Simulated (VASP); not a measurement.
ScAl:

```
Sc Al
1.0
     2.05389   -5.41901    0.00000
     2.05389    5.41901    0.00000
     0.00000    0.00000    3.94703
Sc Al
2 2
Direct
  0.89157 0.10843 0.25000
  0.10843 0.89157 0.75000
  0.56424 0.43576 0.25000
  0.43576 0.56424 0.75000
```

Base run:

| Property | Result |
| --- | --- |
| Program | VASP 6.6.1 |
| Functional | PBEsol |
| Dispersion | D3(BJ) |
| Potentials or basis | VASP PAW PBE potentials, release 64 (Sc_sv, Al) |
| Cutoff | 520 eV |
| k mesh | 10 × 10 × 12 |
| Occupations | gaussian, width 0.1 eV |
| Spin | no spin polarisation |

Its results: band gap on the k mesh zero (bands 14 and 15 overlap by 0.74 eV); pressure 2.5 GPa; largest force 2.070 eV/Å.

The run is repeated on the same cell with these changes: dispersion from D3(BJ) to none; further incar settings from ALGO = Fast; EDIFF = 1e-06; NBANDS = 22 to ALGO = Fast; EDIFF = 1e-07; NBANDS = 22. What comes out?

Band gap on the k mesh zero (bands 14 and 15 overlap by 0.74 eV); pressure 5.0 GPa; largest force 2.063 eV/Å.

Caveats: the PAW data sets were made with another functional, which shifts forces and pressure a little; the cell stands under pressure (at least some runs).

Wall times with 4 atoms in the input: PBEsol+D3(BJ) single point, 6.4 min; PBEsol single point, 8.5 min. They ran on one MPI rank of Intel Xeon 8481C. Launch command: `mpirun -np 1 vasp_std > vasp.out`. Each time covers all that its run computed. The hosts were shared, so the times are rough.
